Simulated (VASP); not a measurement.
# Si216C (a cell with a defect): single point with PBEsol

System: Si216C (a cell with a defect).

```
Si C
1.0
    16.29837    0.00000    0.00000
     0.00000   16.29837    0.00000
     0.00000    0.00000   16.29837
Si C
216 1
Cartesian
  16.2932 16.2940 16.2850
  16.2357 16.2364 5.4133
  0.0055 0.0064 10.8542
  16.2896 5.4273 16.2672
  16.2928 5.4308 5.4184
  0.0166 5.4376 10.8559
  0.0017 10.8554 16.2926
  0.0153 10.8625 5.4341
  0.0229 10.8648 10.8559
  5.4265 16.2897 16.2666
  5.4299 16.2933 5.4182
  5.4369 0.0174 10.8559
  5.4323 5.4331 16.2935
  5.1519 5.1483 5.1903
  5.4535 5.4559 10.8111
  5.4360 10.8588 0.0061
  5.4445 10.8837 5.4169
  5.4328 10.9036 10.9021
  10.8547 0.0026 16.2923
  10.8625 0.0156 5.4340
  10.8634 0.0243 10.8556
  10.8583 5.4367 0.0059
  10.8838 5.4452 5.4162
  10.9030 5.4336 10.9023
  10.8666 10.8673 0.0209
  10.8557 10.8565 5.4408
  10.8870 10.8877 10.8772
  1.3532 1.3539 1.3412
  1.2673 1.2681 6.7901
  1.3654 1.3662 12.2094
  1.3329 6.7852 1.3314
  1.3592 6.7837 6.7787
  1.4077 6.8046 12.1747
  1.3589 12.2118 1.3525
  1.4021 12.1924 6.7946
  1.3714 12.2230 12.2224
  6.7847 1.3325 1.3303
  6.7833 1.3596 6.7781
  6.8039 1.4100 12.1731
  6.7875 6.7881 1.3637
  5.8162 5.8146 7.2871
  6.7950 6.7959 12.2173
  6.7990 12.1864 1.3936
  6.8022 12.2285 6.7979
  6.8094 12.2485 12.2437
  12.2114 1.3596 1.3523
  12.1918 1.4031 6.7943
  12.2221 1.3722 12.2222
  12.1853 6.7998 1.3939
  12.2278 6.8029 6.7980
  12.2481 6.8102 12.2439
  12.2280 12.2286 1.3698
  12.2118 12.2124 6.8010
  12.2420 12.2428 12.2339
  2.7122 2.7130 16.2750
  2.5558 2.5570 5.3556
  2.7258 2.7268 10.8514
  2.7229 8.1419 0.0028
  2.7499 8.1446 5.4566
  2.7979 8.1188 10.7644
  2.7128 13.5631 16.2795
  2.7218 13.5768 5.4273
  2.7239 13.5828 10.8610
  8.1413 2.7236 0.0024
  8.1448 2.7498 5.4560
  8.1165 2.8015 10.7611
  8.1483 8.1490 0.0079
  8.0349 8.0359 5.7211
  8.1937 8.1951 10.9419
  8.1437 13.5784 0.0280
  8.1530 13.5872 5.4357
  8.1562 13.6063 10.8731
  13.5623 2.7137 16.2791
  13.5765 2.7225 5.4271
  13.5818 2.7248 10.8609
  13.5773 8.1444 0.0285
  13.5865 8.1538 5.4358
  13.6057 8.1569 10.8734
  13.5810 13.5816 16.2971
  13.5571 13.5574 5.4315
  13.5941 13.5954 10.8601
  4.0672 4.0679 1.3406
  3.8800 3.8810 6.6843
  4.0982 4.0990 12.1861
  4.0853 9.4975 1.3693
  4.2062 9.4544 6.7936
  4.0785 9.4895 12.1995
  4.0757 14.9236 1.3265
  4.0785 14.9399 6.7851
  4.0853 14.9478 12.2151
  9.4973 4.0859 1.3688
  9.4543 4.2070 6.7924
  9.4880 4.0792 12.1985
  9.5022 9.5031 1.3788
  9.5102 9.5109 6.8137
  9.5497 9.5503 12.2788
  9.5047 14.9505 1.3704
  9.5086 14.9540 6.7913
  9.5142 14.9663 12.2267
  14.9228 4.0765 1.3263
  14.9392 4.0794 6.7851
  14.9470 4.0860 12.2149
  14.9499 9.5052 1.3707
  14.9535 9.5092 6.7916
  14.9654 9.5151 12.2270
  14.9389 14.9395 1.3552
  14.9041 14.9049 6.7947
  14.9492 14.9501 12.2202
  2.7018 16.2631 2.6835
  2.7191 0.0020 8.1383
  2.7174 0.0021 13.5675
  2.6698 5.4104 2.6748
  2.7347 5.4069 8.0880
  2.7336 5.4405 13.5549
  2.7244 10.8630 2.7148
  2.7882 10.8147 8.1442
  2.7269 10.8486 13.5675
  8.1481 0.0170 2.7256
  8.1499 0.0181 8.1449
  8.1411 0.0309 13.5617
  8.1379 5.4420 2.7371
  8.2325 5.7967 8.1137
  8.1526 5.4400 13.5750
  8.1382 10.8015 2.7835
  8.2022 10.9171 8.1659
  8.1588 10.8905 13.6118
  13.5648 16.2907 2.7070
  13.5737 0.0280 8.1394
  13.5812 0.0060 13.5744
  13.5843 5.4387 2.7019
  13.5903 5.4437 8.1478
  13.5906 5.4359 13.5857
  13.5780 10.8559 2.7222
  13.6102 10.8854 8.1487
  13.5949 10.8684 13.5857
  4.0533 1.3142 4.0420
  4.0842 1.3736 9.4904
  4.0811 1.3678 14.9119
  4.0039 6.7895 4.0123
  4.2381 6.7859 9.3072
  4.0806 6.7937 14.9323
  4.0820 12.2344 4.0605
  4.0896 12.2289 9.5043
  4.0832 12.2102 14.9300
  9.5049 1.3863 4.0901
  9.5006 1.3899 9.5003
  9.5009 1.3709 14.9375
  9.4139 6.7977 4.1881
  9.6178 6.8940 9.6109
  9.5079 6.7970 14.9431
  9.5019 12.2145 4.0839
  9.5433 12.2703 9.5270
  9.5184 12.2437 14.9662
  14.9192 1.3486 4.0662
  14.9435 1.3712 9.5041
  14.9394 1.3635 14.9305
  14.9385 6.7954 4.0686
  14.9550 6.7983 9.5050
  14.9404 6.8026 14.9332
  14.9390 12.2138 4.0805
  14.9658 12.2375 9.5098
  14.9488 12.2282 14.9420
  16.2624 2.7027 2.6832
  0.0014 2.7202 8.1384
  0.0013 2.7182 13.5675
  0.0165 8.1486 2.7259
  0.0175 8.1504 8.1450
  0.0293 8.1419 13.5629
  16.2900 13.5652 2.7071
  0.0269 13.5745 8.1394
  0.0052 13.5820 13.5744
  5.4096 2.6689 2.6731
  5.4048 2.7337 8.0869
  5.4399 2.7345 13.5548
  5.4416 8.1381 2.7377
  5.7937 8.2305 8.1158
  5.4393 8.1533 13.5753
  5.4378 13.5848 2.7020
  5.4429 13.5909 8.1477
  5.4353 13.5910 13.5856
  10.8627 2.7251 2.7145
  10.8139 2.7890 8.1438
  10.8473 2.7278 13.5667
  10.8004 8.1390 2.7835
  10.9165 8.2030 8.1661
  10.8900 8.1595 13.6118
  10.8554 13.5787 2.7221
  10.8848 13.6108 8.1486
  10.8676 13.5958 13.5856
  1.3133 4.0541 4.0419
  1.3733 4.0856 9.4899
  1.3669 4.0817 14.9119
  1.3863 9.5046 4.0904
  1.3882 9.5020 9.5007
  1.3700 9.5016 14.9379
  1.3478 14.9196 4.0664
  1.3700 14.9442 9.5042
  1.3627 14.9402 14.9305
  6.7905 4.0015 4.0092
  6.7808 4.2429 9.3026
  6.7929 4.0815 14.9322
  6.7972 9.4146 4.1880
  6.8926 9.6182 9.6099
  6.7962 9.5086 14.9432
  6.7948 14.9392 4.0684
  6.7975 14.9557 9.5048
  6.8020 14.9414 14.9322
  12.2342 4.0826 4.0601
  12.2279 4.0905 9.5041
  12.2092 4.0839 14.9294
  12.2136 9.5026 4.0840
  12.2698 9.5440 9.5272
  12.2429 9.5191 14.9664
  12.2136 14.9393 4.0804
  12.2363 14.9672 9.5096
  12.2275 14.9494 14.9420
  7.1494 7.1501 7.1894
```

```yaml
Program: VASP 6.6.1
Task: single point
Functional: PBEsol
Potentials_or_basis: VASP PAW PBE potentials, release 64 (Si, C)
Cutoff: 520 eV
k_mesh: 1 × 1 × 1, shifted
Occupations: fermi-dirac, width 0.05 eV
Spin: no spin polarisation
```

```json
{
 "Pressure": "0.0 GPa",
 "Largest force": "0.062 eV/Å",
 "Band gap on the k mesh": "0.50 eV"
}
```

Stress tensor (GPa, compression positive):
```
 0.07  0.27  0.25
 0.27  0.07  0.25
 0.25  0.25 -0.03
```

Levels at points of the mesh, in eV from the valence-band top:
| k point | band 430 | band 431 | band 432 | band 433 | band 434 | band 435 | band 436 | band 437 | band 438 | band 439 |
| --- | --- | --- | --- | --- | --- | --- | --- | --- | --- | --- |
| (0.25, 0.25, 0.25) | -0.31 | -0.26 | -0.13 | -0.09 | -0.03 | 0.52 | 0.70 | 0.75 | 0.80 | 0.86 |

Run time: 85 min on 8 MPI ranks on Intel(R) Xeon(R) Platinum 8488C (Sapphire Rapids) (shared host), peak memory 1.2 GiB a rank.

Caveat: the PAW data sets were made with another functional, which shifts forces and pressure a little.
